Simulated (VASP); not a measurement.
Pb: elastic constants with LDA

The system is Pb.

```
CELL_PARAMETERS angstrom
3.41907 0.00000 0.00000
-1.70953 2.96100 0.00000
0.00000 0.00000 5.71119
ATOMIC_POSITIONS crystal
Pb 0.33333 0.66667 0.25000
Pb 0.66667 0.33333 0.75000
```

This isn't the form of Pb at room conditions, which is fcc.

* Program: VASP 6.6.1
* Task: elastic constants
* Functional: LDA
* Potentials or basis: VASP PAW LDA potentials, release 64 (Pb_d)
* Cutoff: 500 eV
* k mesh: 16 × 16 × 10
* Occupations: fermi-dirac, width 0.08 eV
* Spin: no spin polarisation
* Dipole correction: no
* Ions in elastic constants: relaxed
* Further INCAR settings: ALGO = Normal; EDIFF = 1e-08; NBANDS = 21; IBRION = 6; POTIM = 0.015; NSW = 1; ISIF = 3

| Property | Result |
| --- | --- |
| Voigt bulk modulus | 52 GPa |
| Highest phonon frequency at Γ | 76 cm⁻¹ |

Phonon frequencies in cm⁻¹ (negative: imaginary):
| q point | frequencies |
| --- | --- |
| (0.000, 0.000, 0.000) | 0 0 0 24 24 76 |

Elastic tensor in Voigt notation (GPa, in the Cartesian axes of the cell as first typed):
```
77 49 32  0  0  0
49 77 32  0  0  0
32 32 92  0  0  0
 0  0  0 12  0  0
 0  0  0  0 12  0
 0  0  0  0  0 14
```

Clamped-ion elastic tensor (GPa):
```
78 48 32  0  0  0
48 78 32  0  0  0
32 32 92  0  0  0
 0  0  0 12  0  0
 0  0  0  0 12  0
 0  0  0  0  0 15
```

It took 12 min on 4 MPI ranks on Intel(R) Xeon(R) 6975P-C (Granite Rapids), with other jobs on the host, peak memory 1.1 GiB a rank.
